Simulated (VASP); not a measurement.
# Fe2Si (I4/mcm) in VASP: single point with LDA

Aim: the single point of Fe2Si with LDA.

All numbers are computed with VASP 6.6.1; they aren't measurements. Logs are shortened: lines on timing, memory, paths and dates and some standing lists are left out, and cuts for length are marked.

**1. The cell of the first run**

Symmetry: I4/mcm, No. 140, tetragonal system. Conventional cell: a = 5.651 Å, b = 5.651 Å, c = 4.700 Å, α = 90.00°, β = 90.00°, γ = 90.00°. Within 3.1 Å of Si (site symmetry 422) lie 2 Si at 2.35 Å and 8 Fe at 2.41 Å. Fe (site symmetry m2m) has 4 Si at 2.41 Å and 11 Fe at 2.65 to 3.01 Å within 3.2 Å.

**2. Single point, LDA**

File INCAR:

```
  PREC = Accurate
  ENCUT = 690
  EDIFF = 1E-6
  ISMEAR = -1
  SIGMA = 0.0204
  LREAL = False
  LASPH = True
  NELM = 120
  ALGO = Normal
  ISIF = 2
  LWAVE = False
  LCHARG = False
  NBANDS = 45
  GGA_COMPAT = False
```

File KPOINTS:

```
Automatic mesh
0
Gamma
  5 5 5
```

File POSCAR:

```
Fe2Si
1.0
   -2.8255880000      2.8255880000      2.3499560000
    2.8255880000     -2.8255880000      2.3499560000
    2.8255880000      2.8255880000     -2.3499560000
Si Fe
2 4
Direct
    0.2500000000      0.2500000000      0.0000000000
    0.7500000000      0.7500000000      0.0000000000
    0.6661000000      0.1661000000      0.8322000000
    0.1661000000      0.3339000000      0.5000000000
    0.3339000000      0.8339000000      0.1678000000
    0.8339000000      0.6661000000      0.5000000000
```

Potentials or basis: VASP PAW LDA potentials, release 64 (Si, Fe_sv).

The run is started by

```sh
> cat potpaw_LDA.64/Si/POTCAR potpaw_LDA.64/Fe_sv/POTCAR > POTCAR
> mpirun -np 1 vasp_std > vasp.out
```

OUTCAR:

```text
PREC = Accurate
   ENCUT = 690
   EDIFF = 1E-6
   ISMEAR = -1
   LREAL = False
   LASPH = True
   NELM = 120
   ISIF = 2

 ion  position               nearest neighbor table
   1  0.250  0.250  0.000-   2 2.35   2 2.35   6 2.41   3 2.41   4 2.41   5 2.41   4 2.41   6 2.41
                             3 2.41   5 2.41
   2  0.750  0.750  0.000-   1 2.35   1 2.35   5 2.41   3 2.41   5 2.41   6 2.41   6 2.41   3 2.41
                             4 2.41   4 2.41
   3  0.666  0.166  0.832-   1 2.41   2 2.41   1 2.41   2 2.41
   4  0.166  0.334  0.500-   2 2.41   1 2.41   1 2.41   2 2.41
   5  0.334  0.834  0.168-   1 2.41   2 2.41   1 2.41   2 2.41
   6  0.834  0.666  0.500-   1 2.41   2 2.41   2 2.41   1 2.41

  LATTYP: Found a body centered tetragonal cell.
 ALAT       =     5.6511760000
 C/A-ratio  =     0.8316697268

  Lattice vectors:

 A1 = (  -2.8255880000,   2.8255880000,   2.3499560000)
 A2 = (   2.8255880000,  -2.8255880000,   2.3499560000)
 A3 = (   2.8255880000,   2.8255880000,  -2.3499560000)

Analysis of symmetry for initial positions (statically):
=====================================================================
 Subroutine PRICEL returns:
 Original cell was already a primitive cell.

 Routine SETGRP: Setting up the symmetry group for a
 body centered tetragonal supercell.

 Subroutine GETGRP returns: Found 16 space group operations
 (whereof  8 operations were pure point group operations)
 out of a pool of 16 trial point group operations.

The static configuration has the point symmetry C_4h.
 The point group associated with its full space group is D_4h.

Analysis of symmetry for dynamics (positions and initial velocities):
=====================================================================
 Subroutine PRICEL returns:
 Original cell was already a primitive cell.

 Routine SETGRP: Setting up the symmetry group for a
 body centered tetragonal supercell.

 Subroutine GETGRP returns: Found 16 space group operations
 (whereof  8 operations were pure point group operations)
 out of a pool of 16 trial point group operations.

The dynamic configuration has the point symmetry C_4h.
 The point group associated with its full space group is D_4h.

 Subroutine INISYM returns: Found 16 space group operations
 (whereof  8 operations are pure point group operations),
 and found     1 'primitive' translations

----------------------------------------------------------------------------------------

                                     Primitive cell

  volume of cell :      75.0477

  direct lattice vectors                    reciprocal lattice vectors
    -2.825588000  2.825588000  2.349956000     0.000000000  0.176954319  0.212769941
     2.825588000 -2.825588000  2.349956000     0.176954319  0.000000000  0.212769941
     2.825588000  2.825588000 -2.349956000     0.176954319  0.176954319  0.000000000

  length of vectors
     4.635751103  4.635751103  4.635751103     0.276737925  0.276737925  0.250251198

  position of ions in fractional coordinates (direct lattice)
     0.250000000  0.250000000  0.000000000
     0.750000000  0.750000000  0.000000000
     0.666100000  0.166100000  0.832200000
     0.166100000  0.333900000  0.500000000
     0.333900000  0.833900000  0.167800000
     0.833900000  0.666100000  0.500000000

  ion indices of the primitive-cell ions
   primitive index   ion index
                 1           1
                 2           2
                 3           3
                 4           4
                 5           5
                 6           6

----------------------------------------------------------------------------------------

 KPOINTS: Automatic mesh

Automatic generation of k-mesh.
 Grid dimensions read from file:
 generate k-points for:    5    5    5

 Generating k-lattice:

  Cartesian coordinates                     Fractional coordinates (reciprocal lattice)
     0.000000000  0.035390864  0.042553988     0.200000000  0.000000000  0.000000000
     0.035390864  0.000000000  0.042553988     0.000000000  0.200000000  0.000000000
     0.035390864  0.035390864  0.000000000     0.000000000  0.000000000  0.200000000

  Length of vectors
     0.055347585  0.055347585  0.050050240

  Shift w.r.t. Gamma in fractional coordinates (k-lattice)
     0.000000000  0.000000000  0.000000000

 Subroutine IBZKPT returns following result:
 ===========================================

 Found     18 irreducible k-points:

 Following reciprocal coordinates:
            Coordinates               Weight
  0.000000  0.000000  0.000000      1.000000
  0.200000  0.000000 -0.000000      8.000000
  0.400000  0.000000 -0.000000      8.000000
  0.200000  0.200000 -0.000000      8.000000
  0.400000  0.200000 -0.000000     16.000000
 -0.400000  0.200000  0.000000     16.000000
[... 10 lines left out ...]
 -0.400000  0.400000  0.400000      4.000000
 -0.400000 -0.400000  0.400000      2.000000
   k-points           NKPTS =     18   k-points in BZ     NKDIM =     18   number of bands    NBANDS=     45
   number of dos      NEDOS =    301   number of ions     NIONS =      6
   total plane-waves  NPLWV =  64000
   dimension x,y,z NGX =    40 NGY =   40 NGZ =   40
   dimension x,y,z NGXF=    80 NGYF=   80 NGZF=   80
   ions per type =               2   4
   NGX,Y,Z   is equivalent  to a cutoff of  14.34, 14.34, 14.34 a.u.
   NGXF,Y,Z  is equivalent  to a cutoff of  28.69, 28.69, 28.69 a.u.
 SYSTEM =  unknown system
   PREC   = accura    normal or accurate (medium, high low for compatibility)
   ISTART =      0    job   : 0-new  1-cont  2-samecut
   ICHARG =      2    charge: 1-file 2-atom 10-const
   ISPIN  =      1    spin polarized calculation?
   LNONCOLLINEAR =      F non collinear calculations
   LSORBIT =      F    spin-orbit coupling
   LASPH  =      T    aspherical Exc in radial PAW
   ENCUT  =  690.0 eV  50.71 Ry    7.12 a.u.   9.93  9.93  9.93*2*pi/ulx,y,z
   NELM   =    120;   NELMIN=  2; NELMDL= -5     # of ELM steps
   EDIFF  = 0.1E-05   stopping-criterion for ELM
   LREAL  =      F    real-space projection
   EDIFFG = 0.1E-04   stopping-criterion for IOM
   NSW    =      0    number of steps for IOM
   IBRION =     -1    ionic relax: 0-MD 1-quasi-New 2-CG
   NFREE  =      0    steps in history (QN), initial steepest desc. (CG)
   ISIF   =      2    stress and relaxation
   ISYM   =      2    0-nonsym 1-usesym 2-fastsym
   POTIM  = 0.5000    time-step for ionic-motion
   TEBEG  =    0.0;   TEEND  =   0.0 temperature during run
   PSTRESS=    0.0 pullay stress
   NELECT =      72.0000    total number of electrons
   NUPDOWN=      -1.0000    fix difference up-down
   EMIN   =  10.00;   EMAX   =-10.00  energy-range for DOS
   EFERMI =   0.00;   METHOD = LEGACY
   ISMEAR =    -1;   SIGMA  =   0.02  broadening in eV -4-tet -1-fermi 0-gaus
   EFERMI_NEDOS =   21; number of points for ismear=-14 and -15
   IALGO  =     38    algorithm
   IMIX   =      4    mixing-type and parameters
     AMIX     =   0.40;   BMIX     =  1.00
     AMIX_MAG =   1.60;   BMIX_MAG =  1.00
  volume/ion in A,a.u.               =      12.51        84.41
  Fermi-wavevector in a.u.,A,eV,Ry     =   1.614631  3.051210 35.470826  2.607032
  Thomas-Fermi vector in A             =   2.709508
   LORBIT       =      0    0 simple, 1 ext, 2 COOP (PROOUT), +10 PAW based schemes
   GGA     = CA    functional components
   LHFCALC =     F    Hartree Fock is set to
   AEXX    =    0.0000 exact exchange contribution
   IVDW    =     0    specifies the selected vdW correction
   LEPSILON=     F    determine dielectric tensor
   LRPA    =     F    only Hartree local field effects (RPA)
 non-spin polarized calculation
  energy-cutoff  :      690.00
  volume of cell :       75.05
 maximum number of plane-waves:      3101
   NGX = 19   NGY = 19   NGZ = 19

 number of electron      72.0000011 magnetization

 Free energy of the ion-electron system (eV)
  ---------------------------------------------------
  ext. energy  EPLUGINS =         0.00000000
  ---------------------------------------------------
  free energy    TOTEN  =       -49.14572034 eV

  energy without entropy =      -49.12796665  energy(sigma->0) =      -49.13684350

 E-fermi :  10.4404     XC(G=0): -12.9061

 val. band max:       10.4203797160   @ k =  -0.2000   0.2000   0.0000
 cond. band min:      10.4416541845   @ k =   0.4000   0.2000  -0.0000
 fundamental gap:      0.0212744684
 Fermi energy:        10.4403993748

 k-point     1 :       0.0000    0.0000    0.0000
  band No.  band energies     occupation
      1     -75.2447      2.00000
      2     -75.2341      2.00000
      3     -75.2216      2.00000
      4     -75.2216      2.00000
      5     -41.9906      2.00000
      6     -41.9724      2.00000
[... 37 lines left out ...]
     44      13.3513      0.00000
     45      13.6679      0.00000

 k-point     2 :       0.2000    0.0000   -0.0000
  band No.  band energies     occupation
      1     -75.2424      2.00000
      2     -75.2335      2.00000
      3     -75.2232      2.00000
      4     -75.2229      2.00000
      5     -41.9912      2.00000
      6     -41.9731      2.00000
[... 37 lines left out ...]
     44      14.0106      0.00000
     45      14.5594      0.00000

 k-point     3 :       0.4000    0.0000   -0.0000
  band No.  band energies     occupation
      1     -75.2369      2.00000
      2     -75.2328      2.00000
      3     -75.2266      2.00000
      4     -75.2258      2.00000
      5     -41.9888      2.00000
      6     -41.9810      2.00000
[... 37 lines left out ...]
     44      15.2391      0.00000
     45      15.3138      0.00000

 k-point     4 :       0.2000    0.2000   -0.0000
  band No.  band energies     occupation
      1     -75.2381      2.00000
      2     -75.2323      2.00000
      3     -75.2262      2.00000
      4     -75.2254      2.00000
      5     -41.9953      2.00000
      6     -41.9733      2.00000
[... 613 lines left out ...]
     44      13.7474      0.00000
     45      14.6774      0.00000

 k-point    17 :      -0.4000    0.4000    0.4000
  band No.  band energies     occupation
      1     -75.2348      2.00000
      2     -75.2331      2.00000
      3     -75.2278      2.00000
      4     -75.2263      2.00000
      5     -41.9837      2.00000
      6     -41.9723      2.00000
[... 37 lines left out ...]
     44      16.0752      0.00000
     45      16.1152      0.00000

 k-point    18 :      -0.4000   -0.4000    0.4000
  band No.  band energies     occupation
      1     -75.2316      2.00000
      2     -75.2316      2.00000
      3     -75.2303      2.00000
      4     -75.2285      2.00000
      5     -41.9927      2.00000
      6     -41.9659      2.00000
[... 37 lines left out ...]
     44      15.1818      0.00000
     45      15.9366      0.00000

------------------------ aborting loop because EDIFF is reached ----------------------------------------

  FORCE on cell =-STRESS in cart. coord.  units (eV):
  Direction    XX          YY          ZZ          XY          YZ          ZX
  --------------------------------------------------------------------------------------
  -------------------------------------------------------------------------------------
  Total      -17.2095149    -17.2095149    -10.7431058      0.0000000     -0.0000000      0.0000000
  in kB     -367.4022519   -367.4022519   -229.3522676      0.0000000     -0.0000000      0.0000000
  external PRESSURE =    -321.3855904 kB  Pullay stress =       0.0000000 kB

 VOLUME and BASIS-vectors are now :
 -----------------------------------------------------------------------------
  energy-cutoff  :      690.00
  volume of cell :       75.05
      direct lattice vectors                 reciprocal lattice vectors
    -2.825588000  2.825588000  2.349956000     0.000000000  0.176954319  0.212769941
     2.825588000 -2.825588000  2.349956000     0.176954319  0.000000000  0.212769941
     2.825588000  2.825588000 -2.349956000     0.176954319  0.176954319  0.000000000

 POSITION                                       TOTAL-FORCE (eV/Angst)
 -----------------------------------------------------------------------------------
      0.00000      0.00000      1.17498        -0.000000     -0.000000      0.000000
      0.00000      0.00000      3.52493         0.000000     -0.000000      0.000000
      0.93866      3.76425      0.00000        -0.252741     -0.252741     -0.000000
      1.88693      0.93866      0.00000         0.252741     -0.252741     -0.000000
      1.88693     -0.93866      2.34996         0.252741      0.252741      0.000000
      0.93866      1.88693      2.34996        -0.252741      0.252741     -0.000000
 -----------------------------------------------------------------------------------
    total drift:                               -0.000000      0.000000     -0.000000

  FREE ENERGIE OF THE ION-ELECTRON SYSTEM (eV)
  ---------------------------------------------------
  free  energy   TOTEN  =       -49.1457203439 eV

  energy  without entropy=      -49.1279666496  energy(sigma->0) =      -49.13684350
```

Run time: 38 s. Hardware: 1 thread of Intel Xeon 6975P-C (Granite Rapids), shared host; peak memory 0.23 GiB.

Results:

- Free energy: -49.1457 eV
- Pressure: -32.1 GPa
- Largest force: 0.357 eV/Å
- Band gap on the k mesh: zero (bands 36 and 37 overlap by 0.28 eV)

Forces on the atoms (eV/Å):
```
Si   0.000  0.000  0.000
Si   0.000  0.000  0.000
Fe  -0.253 -0.253  0.000
Fe   0.253 -0.253  0.000
Fe   0.253  0.253  0.000
Fe  -0.253  0.253  0.000
```

Stress tensor (GPa, compression positive):
```
-36.74   0.00   0.00
  0.00 -36.74   0.00
  0.00   0.00 -22.94
```

Levels at points of the mesh, in eV from the Fermi level:
| k point | band 32 | band 33 | band 34 | band 35 | band 36 | band 37 | band 38 | band 39 | band 40 | band 41 |
| --- | --- | --- | --- | --- | --- | --- | --- | --- | --- | --- |
| (0.00, 0.00, 0.00) | -0.63 | -0.63 | -0.49 | -0.28 | -0.28 | 0.16 | 0.96 | 1.46 | 1.46 | 2.75 |

Caveat: the stress differs along the axes, from -37 to -23 GPa; the run has no spin polarisation.

The gap in the log of VASP goes by the Fermi energy; the results here count the filled bands.